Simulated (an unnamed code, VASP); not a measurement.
# Two plane-wave programs on MnS

```xyz
4
Lattice="0.0000 2.6543 -2.6543 0.0000 2.6543 2.6543 5.3086 0.0000 0.0000" Properties=species:S:1:pos:R:3 pbc="T T T"
Mn    0.0000    0.0000    0.0000
Mn    2.6543    2.6543    0.0000
S     2.6543    2.6543    2.6543
S     5.3086    5.3086    2.6543
```

Alike in both runs: task single point; functional PBE; k mesh 4 × 4 × 3; occupations gaussian, width 0.05 eV; collinear spin; Hubbard terms Mn d U = 3.9 eV.

|  | VASP | unnamed code |
| --- | --- | --- |
| version | VASP 6.6.1 | unnamed code |
| potentials or method | VASP PAW PBE potentials, release 64 (Mn_pv, S) | scalar-relativistic, plane waves, PAW |
| plane-wave cutoff (eV) | 520 | 420 |
| valence electrons in the cell | 38 | 42 |

```tsv
	VASP	unnamed code	unnamed code less VASP
gap on the k mesh at the Fermi level (eV)	1.14	1.00	-0.144
least direct gap on the mesh (eV)	2.50	2.40	-0.099
pressure (GPa)	-1.0	-0.4	+0.61
net moment per atom (μB)	0.00	0.00	0.000
size of the moment on the site where the two differ most (μB)	4.59	4.52	-0.064
```

Site moments also hang on the region over which each program counts them. The programs project onto different local orbitals, so the same U acts differently, and such runs can settle in different states. VASP's potentials hold 38 valence electrons a cell and the unnamed code's 42, so a difference there can come from the potentials and not from the codes.

Time and hardware:

- unnamed code: 3.3 s of wall time on 2 threads of an Arm Neoverse V1, started by `dft run input.yaml --threads 2 --pin off --max-ram 5120MiB --backend cpu --events-out ev --progress --plain --runs-dir out`.

Each run was timed once on a host shared with other jobs, which can slow it. A run may also have computed things that aren't shown. The unnamed code was a development build.
